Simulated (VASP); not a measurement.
Write the native input for VASP 6.6.1 that does the following.

- Task: relaxation of cell and atoms
- Functional: r2SCAN
- Dispersion: rVV10
- Potentials or basis: VASP PAW PBE potentials, release 64 (In_d, Ga_d, N)
- Cutoff: 600 eV
- k mesh: 12 × 12 × 4
- Occupations: fermi-dirac, width 0.03 eV
- Spin: no spin polarisation
- Dipole correction: no
- Further INCAR settings: ALGO = Normal; EDIFF = 1e-06; IBRION = 2; EDIFFG = -0.01; NSW = 100; ISIF = 3

Crystal: InGa2N3.

```
In Ga N
1.0
     3.29017    0.00000    0.00000
    -1.64509    2.84937    0.00000
     0.00000    0.00000    8.13052
In Ga N
1 2 3
Direct
  0.33333 0.66667 0.66853
  0.00000 0.00000 0.01034
  0.66667 0.33333 0.32546
  0.00000 0.00000 0.24955
  0.66667 0.33333 0.56139
  0.33333 0.66667 0.93473
```

The input as run:

POSCAR

```
InGa2N3
1.0
    3.2901745103      0.0000000029      0.0000000000
   -1.6450872576      2.8493747074      0.0000000000
    0.0000000000      0.0000000000      8.1305189477
In Ga N
1 2 3
Direct
    0.3333333333      0.6666666667      0.6685316070
    0.0000000000      0.0000000000      1.0103377241
    0.6666666667      0.3333333333      0.3254554706
    0.0000000000      0.0000000000      0.2495533336
    0.6666666667      0.3333333333      0.5613914001
    0.3333333333      0.6666666667      0.9347304646
```

INCAR.step1

```
SYSTEM = InGa2N3
PREC     = Accurate       ! precision mode
ENCUT    = 600            ! plane-wave cutoff, eV
ISMEAR   = -1             ! smearing method
SIGMA    = 0.03           ! smearing width, eV
LREAL    = .FALSE.        ! projectors in reciprocal space
LASPH    = .TRUE.         ! aspherical terms in the spheres
NELM     = 80             ! most SCF steps
GGA      = PE             ! functional
ALGO     = Normal         ! electronic algorithm
EDIFF    = 1E-4           ! SCF threshold, eV
LWAVE    = .TRUE.         ! write WAVECAR
LCHARG   = .FALSE.        ! write CHGCAR
KPAR     = 4
```

INCAR.step2

```
SYSTEM = InGa2N3
PREC     = Accurate       ! precision mode
ENCUT    = 600            ! plane-wave cutoff, eV
EDIFF    = 1E-6           ! SCF threshold, eV
ISMEAR   = -1             ! smearing method
SIGMA    = 0.03           ! smearing width, eV
LREAL    = .FALSE.        ! projectors in reciprocal space
LASPH    = .TRUE.         ! aspherical terms in the spheres
NELM     = 80             ! most SCF steps
ALGO     = Normal         ! electronic algorithm
ISIF     = 3              ! what is computed and relaxed
LWAVE    = .FALSE.        ! write WAVECAR
LCHARG   = .FALSE.        ! write CHGCAR
METAGGA  = R2SCAN         ! meta-GGA
LMIXTAU  = .TRUE.       
LUSE_VDW = .TRUE.       
IVDW_NL  = 2            
BPARAM   = 11.95        
CPARAM   = 0.0093       
IBRION   = 2              ! ionic algorithm
NSW      = 100            ! ionic steps
EDIFFG   = -0.01          ! ionic threshold
ISTART   = 1            
KPAR     = 4
```

KPOINTS

```
Automatic mesh
0
G
  12 12 4
  0 0 0
```

Potentials or basis: VASP PAW PBE potentials, release 64 (In_d, Ga_d, N).

Launch:

```sh
$ cat potpaw_PBE.64/In_d/POTCAR potpaw_PBE.64/Ga_d/POTCAR potpaw_PBE.64/N/POTCAR > POTCAR
$ cp INCAR.step1 INCAR
$ mpirun -np 4 vasp_std > vasp.out
$ cp INCAR.step2 INCAR
$ mpirun -np 4 vasp_std > vasp.out
```

Results of the run:

```
Relaxed volume                        : 12.71 Å³/atom
Relaxed cell                          : a = 3.291 Å, b = 3.291 Å, c = 8.133 Å, α = 90.00°, β = 90.00°, γ = 120.00°
Space group after relaxing (to 0.1 Å) : P3m1 (No. 156)
Energy gained by relaxing             : 0.0 meV/atom
Ionic steps                           : 5
Pressure after relaxing               : 0.0 GPa
Largest force after relaxing          : 0.004 eV/Å
Band gap on the k mesh                : 0.77 eV
```

Caveat: semilocal functionals underestimate gaps, and a narrow one can read as zero; the PAW data sets were made with another functional, which shifts forces and pressure a little; spin-orbit coupling is left out, which moves the levels of the heavy elements.

It took 18 min on 4 MPI ranks on Oxide Virtual Turin-like Processor, with other jobs on the host, peak memory 0.56 GiB a rank.
